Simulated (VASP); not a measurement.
# LuIO in VASP: relaxation of the atoms with PBE+D3(BJ)

Aim: the relaxation of the atoms of LuIO with PBE+D3(BJ).

All numbers are computed with VASP 6.6.1; they aren't measurements. Logs are shortened: lines on timing, memory, paths and dates and some standing lists are left out, and cuts for length are marked.

### 1 The cell of the first run

The cell holds a slab with vacuum, 6 atoms: a = 4.041 Å, b = 3.848 Å, c = 35.904 Å, α = 90.00°, β = 90.00°, γ = 90.00°.

### 2 Relaxation of the atoms, PBE+D3(BJ) (strain along x +0.050)

Input file INCAR:

```
  PREC = Accurate
  ENCUT = 520
  EDIFF = 1E-6
  ISMEAR = 0
  SIGMA = 0.02
  LREAL = False
  LASPH = True
  NELM = 100
  ALGO = Normal
  ISIF = 2
  LWAVE = False
  LCHARG = False
  LDIPOL = True
  IDIPOL = 3
  DIPOL = 0.5 0.5 0.473
  GGA = PE
  IVDW = 12
  IBRION = 2
  NSW = 60
  EDIFFG = -0.01
  LUSENCCL = False
```

Input file KPOINTS:

```
regular mesh
0
Gamma
  6 6 1
```

Input file POSCAR:

```
LuIO
1.0
    4.0408628106      0.0000000000      0.0000000000
    0.0000000000      3.8484407720      0.0000000000
    0.0000000000      0.0000000000     35.9044994192
Lu O I
2 2 2
Direct
    0.0000000000      0.5000000000      0.5034487597
    0.5000000000      0.0000000000      0.4435077652
    0.0000000000      0.0000000000      0.4734782625
    0.5000000000      0.5000000000      0.4734782625
    0.5000000000      0.0000000000      0.5562797838
    0.0000000000      0.5000000000      0.3906767412
```

Potentials or basis: VASP PAW PBE potentials, release 64 (Lu, O, I).

Command:

```console
$ cat potpaw_PBE.64/Lu/POTCAR potpaw_PBE.64/O/POTCAR potpaw_PBE.64/I/POTCAR > POTCAR
$ mpirun -np 1 vasp_std > vasp.out
```

OUTCAR:

```text
PREC = Accurate
   ENCUT = 520
   EDIFF = 1E-6
   ISMEAR = 0
   LREAL = False
   LASPH = True
   NELM = 100
   ISIF = 2
   GGA = PE
   IVDW = 12
   IBRION = 2
   NSW = 60
   EDIFFG = -0.01
 IVDW          = 12

 ion  position               nearest neighbor table
   1  0.000  0.500  0.503-   3 2.20   3 2.20   4 2.29   4 2.29   5 3.37   5 3.37   5 3.37   5 3.37
                             2 3.52   2 3.52   2 3.52   2 3.52
   2  0.500  0.000  0.444-   4 2.20   4 2.20   3 2.29   3 2.29   6 3.37   6 3.37   6 3.37   6 3.37
                             1 3.52   1 3.52   1 3.52   1 3.52
   3  0.000  0.000  0.473-   1 2.20   1 2.20   2 2.29   2 2.29
   4  0.500  0.500  0.473-   2 2.20   2 2.20   1 2.29   1 2.29
   5  0.500  0.000  0.556-   1 3.37   1 3.37   1 3.37   1 3.37
   6  0.000  0.500  0.391-   2 3.37   2 3.37   2 3.37   2 3.37

  LATTYP: Found a simple orthorhombic cell.
 ALAT       =     3.8484407720
 B/A-ratio  =     1.0500000000
 C/A-ratio  =     9.3296224488

  Lattice vectors:

 A1 = (   0.0000000000,  -3.8484407720,   0.0000000000)
 A2 = (   4.0408628106,   0.0000000000,   0.0000000000)
 A3 = (   0.0000000000,   0.0000000000,  35.9044994192)

Analysis of symmetry for initial positions (statically):
=====================================================================
 Subroutine PRICEL returns:
 Original cell was already a primitive cell.

 Routine SETGRP: Setting up the symmetry group for a
 simple orthorhombic supercell.

 Subroutine GETGRP returns: Found  8 space group operations
 (whereof  4 operations were pure point group operations)
 out of a pool of  8 trial point group operations.

The static configuration has the point symmetry C_2v.
 The point group associated with its full space group is D_2h.

Analysis of symmetry for dynamics (positions and initial velocities):
=====================================================================
 Subroutine PRICEL returns:
 Original cell was already a primitive cell.

 Routine SETGRP: Setting up the symmetry group for a
 simple orthorhombic supercell.

 Subroutine GETGRP returns: Found  8 space group operations
 (whereof  4 operations were pure point group operations)
 out of a pool of  8 trial point group operations.

The dynamic configuration has the point symmetry C_2v.
 The point group associated with its full space group is D_2h.

 Subroutine INISYM returns: Found  8 space group operations
 (whereof  4 operations are pure point group operations),
 and found     1 'primitive' translations

----------------------------------------------------------------------------------------

                                     Primitive cell

  volume of cell :     558.3516

  direct lattice vectors                    reciprocal lattice vectors
     4.040862811  0.000000000  0.000000000     0.247471901  0.000000000  0.000000000
     0.000000000  3.848440772  0.000000000     0.000000000  0.259845496  0.000000000
     0.000000000  0.000000000 35.904499419     0.000000000  0.000000000  0.027851662

  length of vectors
     4.040862811  3.848440772 35.904499419     0.247471901  0.259845496  0.027851662

  position of ions in fractional coordinates (direct lattice)
     0.000000000  0.500000000  0.503448760
     0.500000000  0.000000000  0.443507765
     0.000000000  0.000000000  0.473478263
     0.500000000  0.500000000  0.473478263
     0.500000000  0.000000000  0.556279784
     0.000000000  0.500000000  0.390676741

  ion indices of the primitive-cell ions
   primitive index   ion index
                 1           1
                 2           2
                 3           3
                 4           4
                 5           5
                 6           6

----------------------------------------------------------------------------------------

 KPOINTS: regular mesh

Automatic generation of k-mesh.
 Grid dimensions read from file:
 generate k-points for:    6    6    1

 Generating k-lattice:

  Cartesian coordinates                     Fractional coordinates (reciprocal lattice)
     0.041245317  0.000000000  0.000000000     0.166666667  0.000000000  0.000000000
     0.000000000  0.043307583  0.000000000     0.000000000  0.166666667  0.000000000
     0.000000000  0.000000000  0.027851662     0.000000000  0.000000000  1.000000000

  Length of vectors
     0.041245317  0.043307583  0.027851662

  Shift w.r.t. Gamma in fractional coordinates (k-lattice)
     0.000000000  0.000000000  0.000000000

 Subroutine IBZKPT returns following result:
 ===========================================

 Found     16 irreducible k-points:

 Following reciprocal coordinates:
            Coordinates               Weight
  0.000000  0.000000  0.000000      1.000000
  0.166667  0.000000  0.000000      2.000000
  0.333333  0.000000  0.000000      2.000000
  0.500000  0.000000  0.000000      1.000000
  0.000000  0.166667  0.000000      2.000000
  0.166667  0.166667  0.000000      4.000000
[... 8 lines left out ...]
  0.333333  0.500000  0.000000      2.000000
  0.500000  0.500000  0.000000      1.000000
   k-points           NKPTS =     16   k-points in BZ     NKDIM =     16   number of bands    NBANDS=     45
   number of dos      NEDOS =    301   number of ions     NIONS =      6
   total plane-waves  NPLWV = 243000
   dimension x,y,z NGX =    30 NGY =   30 NGZ =  270
   dimension x,y,z NGXF=    60 NGYF=   60 NGZF=  540
   ions per type =               2   2   2
   NGX,Y,Z   is equivalent  to a cutoff of  12.34, 12.96, 12.50 a.u.
   NGXF,Y,Z  is equivalent  to a cutoff of  24.68, 25.92, 25.00 a.u.
 SYSTEM =  unknown system
   PREC   = accura    normal or accurate (medium, high low for compatibility)
   ISTART =      0    job   : 0-new  1-cont  2-samecut
   ICHARG =      2    charge: 1-file 2-atom 10-const
   ISPIN  =      1    spin polarized calculation?
   LNONCOLLINEAR =      F non collinear calculations
   LSORBIT =      F    spin-orbit coupling
   LASPH  =      T    aspherical Exc in radial PAW
   ENCUT  =  520.0 eV  38.22 Ry    6.18 a.u.   7.51  7.16 66.76*2*pi/ulx,y,z
   NELM   =    100;   NELMIN=  2; NELMDL= -5     # of ELM steps
   EDIFF  = 0.1E-05   stopping-criterion for ELM
   LREAL  =      F    real-space projection
   EDIFFG = -.1E-01   stopping-criterion for IOM
   NSW    =     60    number of steps for IOM
   IBRION =      2    ionic relax: 0-MD 1-quasi-New 2-CG
   NFREE  =      1    steps in history (QN), initial steepest desc. (CG)
   ISIF   =      2    stress and relaxation
   ISYM   =      2    0-nonsym 1-usesym 2-fastsym
   POTIM  = 0.5000    time-step for ionic-motion
   TEBEG  =    0.0;   TEEND  =   0.0 temperature during run
   PSTRESS=    0.0 pullay stress
   NELECT =      76.0000    total number of electrons
   NUPDOWN=      -1.0000    fix difference up-down
   EMIN   =  10.00;   EMAX   =-10.00  energy-range for DOS
   EFERMI =   0.00;   METHOD = LEGACY
   ISMEAR =     0;   SIGMA  =   0.02  broadening in eV -4-tet -1-fermi 0-gaus
   EFERMI_NEDOS =   21; number of points for ismear=-14 and -15
   IALGO  =     38    algorithm
   IMIX   =      4    mixing-type and parameters
     AMIX     =   0.40;   BMIX     =  1.00
     AMIX_MAG =   1.60;   BMIX_MAG =  1.00
  volume/ion in A,a.u.               =      93.06       627.99
  Fermi-wavevector in a.u.,A,eV,Ry     =   0.842125  1.591386  9.648914  0.709175
  Thomas-Fermi vector in A             =   1.956781
   LORBIT       =      0    0 simple, 1 ext, 2 COOP (PROOUT), +10 PAW based schemes
   GGA     = PE    functional components
   LHFCALC =     F    Hartree Fock is set to
   AEXX    =    0.0000 exact exchange contribution
   IVDW    =    12    specifies the selected vdW correction
   LEPSILON=     F    determine dielectric tensor
   LRPA    =     F    only Hartree local field effects (RPA)
 conjugate gradient relaxation of ions
 non-spin polarized calculation
 Gauss-broadening in eV      SIGMA  =   0.02
  energy-cutoff  :      520.00
  volume of cell :      558.35
 maximum number of plane-waves:     15093
   NGX = 15   NGY = 15   NGZ =133

--------------------------------------- Ionic step        1  -------------------------------------------

 number of electron      76.0000032 magnetization

 Free energy of the ion-electron system (eV)
  ---------------------------------------------------
  ext. energy  EPLUGINS =         0.00000000
  ---------------------------------------------------
  free energy    TOTEN  =       -37.60630409 eV

  energy without entropy =      -37.60630409  energy(sigma->0) =      -37.60630409

------------------------ aborting loop because EDIFF is reached ----------------------------------------

 Edisp (eV)   -1.33583

 E8    (eV) :    -0.6321

  FORCE on cell =-STRESS in cart. coord.  units (eV):
  Direction    XX          YY          ZZ          XY          YZ          ZX
  --------------------------------------------------------------------------------------
  -------------------------------------------------------------------------------------
  Total      -5.92567    -1.48850    -1.45307     0.00000     0.00000     0.00000
  in kB     -17.00356    -4.27122    -4.16955     0.00000     0.00000     0.00000
  external pressure =       -8.48 kB  Pullay stress =        0.00 kB
[... 109 lines left out ...]
  FREE ENERGIE OF THE ION-ELECTRON SYSTEM (eV)
  ---------------------------------------------------
  free  energy   TOTEN  =       -38.9562522801 eV

  energy  without entropy=      -38.9562522801  energy(sigma->0) =      -38.95625228

 dipolmoment           0.000000      0.000000      0.000000 electrons x Angstroem

[... ionic steps 4 to 7 ...]

--------------------------------------- Ionic step        8  -------------------------------------------

 number of electron      76.0000028 magnetization

------------------------ aborting loop because EDIFF is reached ----------------------------------------

 Edisp (eV)   -1.34824

 E8    (eV) :    -0.6382
[... 77 lines left out ...]
  energy  without entropy=      -38.9624780623  energy(sigma->0) =      -38.96247806

--------------------------------------- Ionic step       10  -------------------------------------------

 number of electron      76.0000028 magnetization

 dipolmoment           0.000000      0.000000     -0.000002 electrons x Angstroem

 Free energy of the ion-electron system (eV)
  ---------------------------------------------------
  ext. energy  EPLUGINS =         0.00000000
  ---------------------------------------------------
  free energy    TOTEN  =       -37.61347109 eV

  energy without entropy =      -37.61347109  energy(sigma->0) =      -37.61347109

 E-fermi :  -3.6749     XC(G=0):  -2.7400

 val. band max:       -3.8359642399   @ k =   0.5000   0.0000   0.0000
 cond. band min:      -0.6834682372   @ k =   0.0000   0.0000   0.0000
 fundamental gap:      3.1524960027
 Fermi energy:        -3.6749427449

 k-point     1 :       0.0000    0.0000    0.0000
  band No.  band energies     occupation
      1     -58.9039      2.00000
      2     -58.8824      2.00000
      3     -29.9545      2.00000
      4     -29.6426      2.00000
      5     -29.6337      2.00000
      6     -29.6088      2.00000
[... 757 lines left out ...]
     44       1.1097      0.00000
     45       1.2547      0.00000

------------------------ aborting loop because EDIFF is reached ----------------------------------------

 vacuum level on the upper side and lower side of the slab       (xc-potential included)        -0.097        -0.097

 Edisp (eV)   -1.34903

 E8    (eV) :    -0.6385

  FORCE on cell =-STRESS in cart. coord.  units (eV):
  Direction    XX          YY          ZZ          XY          YZ          ZX
  --------------------------------------------------------------------------------------
  -------------------------------------------------------------------------------------
  Total      -5.04326    -0.76713    -0.05721     0.00000     0.00000     0.00000
  in kB     -14.47151    -2.20127    -0.16417     0.00000     0.00000     0.00000
  external pressure =       -5.61 kB  Pullay stress =        0.00 kB
[... 21 lines left out ...]
  FREE ENERGIE OF THE ION-ELECTRON SYSTEM (eV)
  ---------------------------------------------------
  free  energy   TOTEN  =       -38.9624967826 eV

  energy  without entropy=      -38.9624967826  energy(sigma->0) =      -38.96249678

 reached required accuracy - stopping structural energy minimisation

 vacuum level on the upper side and lower side of the slab         2.163         2.162
```

Run time: 8.8 min. Hardware: 1 × NVIDIA H100 80GB with 1 thread of AMD EPYC 7R13 (Zen 3), shared host; peak memory 1.7 GiB.

What came out:

```
Free energy                  : -38.9625 eV
Energy gained by relaxing    : 3.4 meV/atom
Ionic steps                  : 10
Largest force after relaxing : 0.009 eV/Å
Band gap on the k mesh       : 3.15 eV (least direct gap 3.31 eV)
Dispersion energy per atom   : -0.225 eV
```

Forces in eV/Å, atoms in the order of the input:
```
Lu   0.000  0.000  0.009
Lu   0.000  0.000 -0.009
O    0.000  0.000 -0.003
O    0.000  0.000  0.003
I    0.000  0.000 -0.002
I    0.000  0.000  0.002
```

The path:
| step | energy change (eV) | largest force (eV/Å) | pressure (GPa) |
| --- | --- | --- | --- |
| 1 | 0.0000 | 0.3671 | -0.85 |
| 2 | -0.0117 | 0.1285 | -0.73 |
| 3 | -0.0141 | 0.1384 | -0.65 |
| 4 | -0.0174 | 0.1031 | -0.64 |
| 5 | -0.0193 | 0.0535 | -0.62 |
| 6 | -0.0193 | 0.0555 | -0.61 |
| 7 | -0.0199 | 0.0327 | -0.59 |
| 8 | -0.0203 | 0.0164 | -0.57 |
| 9 | -0.0203 | 0.0192 | -0.57 |
| 10 | -0.0204 | 0.0088 | -0.56 |

Final structure:
```yaml
crystal:
  lattice:
    - [4.04086, 0.00000, 0.00000]
    - [0.00000, 3.84844, 0.00000]
    - [0.00000, 0.00000, 35.90450]
  atoms:
    - { symbol: Lu, position: [0.00000, 0.50000, 0.50256] }
    - { symbol: Lu, position: [0.50000, 0.00000, 0.44439] }
    - { symbol: O, position: [0.00000, 0.00000, 0.47277] }
    - { symbol: O, position: [0.50000, 0.50000, 0.47419] }
    - { symbol: I, position: [0.50000, 0.00000, 0.55505] }
    - { symbol: I, position: [0.00000, 0.50000, 0.39191] }
```

Caveat: the cell differs from its parent crystal (strain along x +0.050); spin-orbit coupling is left out, which moves the levels of the heavy elements.
